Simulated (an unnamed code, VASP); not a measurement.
# One calculation of C, two programs

Contents of INCAR:

```
PREC     = Accurate       # precision mode
ENCUT    = 520            # plane-wave cutoff, eV
EDIFF    = 1E-6           # SCF threshold, eV
ISMEAR   = 0              # smearing method
SIGMA    = 0.05           # smearing width, eV
LREAL    = False          # projectors in reciprocal space
LASPH    = True           # aspherical terms in the spheres
NELM     = 60             # most SCF steps
ALGO     = Normal         # electronic algorithm
ISIF     = 2              # what is computed and relaxed
LWAVE    = False          # write WAVECAR
LCHARG   = False          # write CHGCAR
NBANDS   = 36             # bands
```

The input KPOINTS:

```
Automatic mesh
0
Gamma
  12 12 2
```

File POSCAR:

```
C
1.0
    2.4340000000      0.0000000000      0.0000000000
   -1.2170000000      2.1079058328      0.0000000000
    0.0000000000      0.0000000000     12.2917957867
C
12
Direct
    0.0000000000      0.0000000000      0.1868599868
    0.0000000000      0.0000000000      0.6868599868
    0.0000000000      0.0000000000      0.3131400132
    0.0000000000      0.0000000000      0.8131400132
    0.3333333333      0.6666666667      0.5207718743
    0.6666666667      0.3333333333      0.0207718743
    0.3333333333      0.6666666667      0.9792281257
    0.6666666667      0.3333333333      0.4792281257
    0.3333333333      0.6666666667      0.6450609412
    0.6666666667      0.3333333333      0.1450609412
    0.3333333333      0.6666666667      0.8549390588
    0.6666666667      0.3333333333      0.3549390588
```

Input for the unnamed code:

```yaml
crystal:
  lattice:
    - [2.434, 0.0, 0.0]
    - [-1.217, 2.1079058328, 0.0]
    - [0.0, 0.0, 12.2917957867]
  atoms:
    - { symbol: C, position: [0.0, 0.0, 0.1868599868] }
    - { symbol: C, position: [0.0, 0.0, 0.6868599868] }
    - { symbol: C, position: [0.0, 0.0, 0.3131400132] }
    - { symbol: C, position: [0.0, 0.0, 0.8131400132] }
    - { symbol: C, position: [0.3333333333, 0.6666666667, 0.5207718743] }
    - { symbol: C, position: [0.6666666667, 0.3333333333, 0.0207718743] }
    - { symbol: C, position: [0.3333333333, 0.6666666667, 0.9792281257] }
    - { symbol: C, position: [0.6666666667, 0.3333333333, 0.4792281257] }
    - { symbol: C, position: [0.3333333333, 0.6666666667, 0.6450609412] }
    - { symbol: C, position: [0.6666666667, 0.3333333333, 0.1450609412] }
    - { symbol: C, position: [0.3333333333, 0.6666666667, 0.8549390588] }
    - { symbol: C, position: [0.6666666667, 0.3333333333, 0.3549390588] }
basis:
  ecutwfc: 520.0
kpoints:
  mp_grid: { grid: [12, 12, 2] }
hamiltonian:
  xc: lda
  pseudopotentials: { kind: paw, paw: { folder: soft_1 } }
scf:
  occupations: { method: gaussian, width: 0.05 }
output:
  forces: true
  stress: true
  eigenvalues: true
  write_density: true
  write_potential: true
  elf: true
  volumetric_format: npy
```

Alike in both runs: task single point; functional LDA; k mesh 12 × 12 × 2; occupations gaussian, width 0.05 eV; no spin polarisation.

|  | VASP | unnamed code |
| --- | --- | --- |
| version | VASP 6.6.1 | unnamed code |
| potentials or method | VASP PAW LDA potentials, release 64 (C), cutoff 520 eV | scalar-relativistic, plane waves, PAW |
| valence electrons in the cell | 48 | 48 |

|  | VASP | unnamed code | unnamed code less VASP |
| --- | --- | --- | --- |
| gap on the k mesh at the Fermi level (eV) | 4.71 | 4.72 | +0.008 |
| least direct gap on the mesh (eV) | 5.07 | 5.07 | -0.001 |
| pressure (GPa) | 26.4 | 24.4 | -1.98 |
| traceless stress, the component that is largest in VASP (GPa) | -21.74 | -21.63 | +0.109 |
| rms of the force components (eV/Å) | 0.094 | 0.088 | -0.0062 |

LDA's correlation is that of Perdew and Zunger in VASP and of Perdew and Wang (1992) in the unnamed code. Atom by atom the forces differ by 0.006 eV/Å (rms over components).

Run times:

- unnamed code: 8 s of wall time on 2 threads of an Arm Neoverse N1, started by `dft run input.yaml --threads 2 --pin off --max-ram 4096MiB --backend cpu --events-out ev --progress --plain --runs-dir out`.

Each time is that of a single run on a host shared with other jobs, which can slow it. A run may also have computed things that aren't shown. The unnamed code was a development build. These times show the scale of the cost.
